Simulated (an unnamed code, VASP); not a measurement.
Two plane-wave programs on Ta48N48F

```
Ta N F
1.0
    10.35668    0.00000    0.00000
    -5.17834    8.96914    0.00000
     0.00000    0.00000   11.58352
Ta N F
48 48 1
Direct
  0.00005 0.00126 0.00079
  0.16693 0.33424 0.12500
  0.33296 0.16626 0.12500
  0.00005 0.00126 0.24920
  0.16729 0.33478 0.37416
  0.33331 0.16675 0.37456
  0.00005 0.00898 0.49063
  0.16697 0.33387 0.62500
  0.33182 0.16516 0.62500
  0.00005 0.00897 0.75938
  0.16729 0.33478 0.87584
  0.33331 0.16676 0.87545
  0.00005 0.50031 0.00022
  0.16633 0.83275 0.12500
  0.33379 0.66719 0.12500
  0.00005 0.50031 0.24978
  0.16702 0.83293 0.37527
  0.33445 0.66659 0.37456
  0.00005 0.49814 0.49941
  0.17591 0.82760 0.62500
  0.33651 0.66604 0.62500
  0.00005 0.49814 0.75059
  0.16702 0.83294 0.87473
  0.33445 0.66660 0.87545
  0.50018 0.99995 0.99996
  0.66631 0.33346 0.12500
  0.83316 0.16736 0.12500
  0.50019 0.99995 0.25004
  0.66564 0.33219 0.37456
  0.83280 0.16754 0.37416
  0.50148 0.00027 0.49948
  0.66358 0.32957 0.62500
  0.83313 0.16695 0.62500
  0.50148 0.00027 0.75052
  0.66564 0.33219 0.87545
  0.83281 0.16754 0.87584
  0.49991 0.49982 0.99997
  0.66713 0.83335 0.12500
  0.83377 0.66648 0.12500
  0.49991 0.49982 0.25005
  0.66679 0.83349 0.37456
  0.83308 0.66596 0.37527
  0.49862 0.49884 0.49949
  0.66828 0.83339 0.62500
  0.82419 0.65174 0.62500
  0.49862 0.49884 0.75053
  0.66679 0.83350 0.87545
  0.83308 0.66596 0.87473
  0.19638 0.99938 0.00000
  0.30298 0.30306 0.00022
  0.00005 0.19869 0.00105
  0.19638 0.99938 0.25001
  0.30298 0.30306 0.24979
  0.00005 0.19869 0.24895
  0.19811 0.00228 0.49686
  0.30197 0.30229 0.49970
  0.00005 0.20229 0.49826
  0.19812 0.00228 0.75314
  0.30197 0.30229 0.75031
  0.00005 0.20228 0.75174
  0.19742 0.50081 0.00024
  0.30355 0.80332 0.99966
  0.00005 0.69688 0.99941
  0.19742 0.50080 0.24977
  0.30355 0.80332 0.25034
  0.00005 0.69688 0.25059
  0.19817 0.50046 0.49958
  0.30589 0.80253 0.49913
  0.00005 0.69307 0.50133
  0.19817 0.50046 0.75043
  0.30589 0.80253 0.75087
  0.00005 0.69306 0.74867
  0.69712 0.00013 0.00022
  0.80268 0.30344 0.00023
  0.49956 0.19642 0.00034
  0.69712 0.00013 0.24978
  0.80268 0.30344 0.24977
  0.49956 0.19641 0.24967
  0.69813 0.00037 0.49970
  0.80193 0.30234 0.49958
  0.49876 0.19548 0.49977
  0.69813 0.00037 0.75031
  0.80193 0.30234 0.75042
  0.49876 0.19548 0.75024
  0.69655 0.49981 0.99967
  0.80371 0.80305 0.00000
  0.50054 0.69690 0.00034
  0.69655 0.49981 0.25034
  0.80371 0.80304 0.25001
  0.50054 0.69690 0.24967
  0.69420 0.49668 0.49913
  0.80199 0.80422 0.49686
  0.50134 0.69677 0.49977
  0.69421 0.49669 0.75087
  0.80198 0.80420 0.75314
  0.50134 0.69677 0.75023
  0.00005 0.87894 0.62500
```

Alike in both runs: functional PBEsol; k mesh 2 × 2 × 2; occupations methfessel-paxton of order 1, width 0.1 eV; no spin polarisation.

The unnamed code relaxed the structure, and its values are those at the end. VASP's run is a single point on that final structure, the one shown.

```csv
,VASP,unnamed code
version,VASP 6.6.1,unnamed code
potentials or method,"VASP PAW PBE potentials, release 64 (Ta_pv, N, F)",plane-wave PAW DFT
plane-wave cutoff (eV),520,420
valence electrons in the cell,775,871
```

The unnamed code gave:

- rms of the force components (eV/Å): 0.001

Q: Which values does VASP return?

A: rms of the force components (eV/Å): 0.007.

VASP's potentials were made for PBE, not for PBEsol, and the unnamed code warns of the same on its side. With one functional, cell and mesh, what is left measures potentials, basis and numerics. VASP's potentials hold 775 valence electrons a cell and the unnamed code's 871, so a difference there can come from the potentials and not from the codes.

Neither program's run includes spin-orbit coupling.

How long it took:

- unnamed code: 27 s of wall time on 1 NVIDIA H100 GPU, with 4 threads of an AMD EPYC 7R13 (Zen 3).

Each time is that of a single run on a shared host, so it is rough. The unnamed code's time covers its whole relaxation, of 6 steps. The unnamed code was a development build. These times show the scale of the cost.
